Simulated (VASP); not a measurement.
A run of VASP 6.6.1 is set up as follows.

INCAR

```
  PREC = Accurate
  ENCUT = 600
  EDIFF = 1E-7
  ISMEAR = 0
  SIGMA = 0.15
  LREAL = F
  LASPH = T
  NELM = 120
  ALGO = Normal
  ISIF = 3
  LWAVE = F
  LCHARG = F
  GGA = PE
  IBRION = 2
  NSW = 36
  EDIFFG = -0.08
  GGA_COMPAT = F
  NELMIN = 4
```

File KPOINTS:

```
Automatic mesh
0
Gamma
  4 4 3
```

File POSCAR:

```
TlPdN
1.0
    2.3448489300     -2.6975590500      0.0000000000
    2.3448489300      2.6975590500      0.0000000000
    0.0000000000      0.0000000000      5.0109784300
Tl Pd N
1 1 1
Direct
    0.0000000000      0.0000000000      0.0000000000
    0.0000000000      0.0000000000      0.5000000000
    0.5000000000      0.5000000000      0.5000000000
```

Potentials or basis: VASP PAW PBE potentials, release 64 (Tl_d, Pd, N).

Run with:

```sh
$ cat potpaw_PBE.64/Tl_d/POTCAR potpaw_PBE.64/Pd/POTCAR potpaw_PBE.64/N/POTCAR > POTCAR
$ mpirun -np 1 vasp_std > vasp.out
```

Task: Estimate the space group after relaxing (to 0.1 Å).

Result: Cmmm (No. 65).

Task: What does it give for the relaxed volume?

Result: 18.82 Å³/atom.

Step by step:
```
step  energy change (eV)  largest force (eV/Å)  pressure (GPa)  volume (Å³)
   1              0.0000                0.0000           -5.34        63.39
   2             -1.4082                0.0000           -4.44        56.40
   3             -1.3124                0.0000           18.48        49.79
   4             -1.6505                0.0000            1.01        53.88
   5             -1.6667                0.0000            4.74        52.67
   6             -1.6698                0.0000            3.96        52.91
   7             -1.7266                0.0000           -1.29        56.27
   8             -1.7266                0.0000           -1.34        56.31
   9             -1.7414                0.0000            0.42        56.24
  10             -1.7416                0.0000            0.23        56.25
  11             -1.7442                0.0000           -0.16        56.47
```

Caveat: the k points lie up to 0.52 Å⁻¹ apart in the final cell, too coarse for converged energies and pressures of a metal; a cell axis changed by over 15 % at a fixed basis, so the end point is rough.

Cost: the PBE cell relaxation behind this (3 atoms in its input) needed 2.6 min of wall time on one MPI rank of Intel Xeon 8481C. The host was shared with other jobs, which can slow a run.
